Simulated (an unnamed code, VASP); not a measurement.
Ba2Zr3Al8O8 in VASP and in the unnamed code

```
CELL_PARAMETERS angstrom
4.20287 0.00000 0.00000
0.00000 4.20287 0.00000
0.00000 0.00000 28.07253
ATOMIC_POSITIONS crystal
Zr 0.50000 0.50000 0.22064
Zr 0.50000 0.50000 0.36725
Zr 0.50000 0.50000 0.51578
O 0.00000 0.50000 0.21938
O 0.50000 0.00000 0.21938
O 0.50000 0.50000 0.29129
O 0.00000 0.50000 0.36728
O 0.50000 0.00000 0.36728
O 0.50000 0.50000 0.44152
O 0.00000 0.50000 0.51561
O 0.50000 0.00000 0.51561
Ba 0.00000 0.00000 0.28798
Ba 0.00000 0.00000 0.44038
Al 0.50000 0.00000 0.58471
Al 0.00000 0.50000 0.58471
Al 0.00000 0.00000 0.64681
Al 0.50000 0.50000 0.64593
Al 0.50000 0.00000 0.71081
Al 0.00000 0.50000 0.71081
Al 0.00000 0.00000 0.77787
Al 0.50000 0.50000 0.77646
```

Alike in both runs: functional PBE; dispersion D3(BJ); k mesh 5 × 5 × 1; occupations methfessel-paxton of order 1, width 0.1 eV; no spin polarisation.

The unnamed code relaxed the structure, and its values are those at the end. VASP's run is a single point on that final structure, the one shown.

```csv
,VASP,unnamed code
version,VASP 6.6.1,unnamed code
potentials or method,"VASP PAW PBE potentials, release 64 (Zr_sv, O, Ba_sv, Al)","scalar-relativistic, plane waves, PAW"
plane-wave cutoff (eV),520,420
valence electrons in the cell,128,128
```

|  | VASP | unnamed code | unnamed code less VASP |
| --- | --- | --- | --- |
| gap on the k mesh at the Fermi level (eV) | none | none | - |
| rms of the force components (eV/Å) | 0.021 | 0.008 | -0.0132 |

A gap of «none» marks a metal or a gap that the smearing closes. The unnamed code's warnings: vacuum below fermi, vacuum density over bound.

Spin-orbit coupling is off throughout.

How long it took:

- unnamed code: 85 s of wall time on 6 threads of an Arm Neoverse V1, started by `dft run input.yaml --threads 6 --pin off --max-ram 17408MiB --backend cpu --events-out ev --progress --plain --runs-dir out`.

Each time is that of a single run on a shared host, so it is rough. The unnamed code's time covers its whole relaxation, of 8 steps. The unnamed code was a development build.
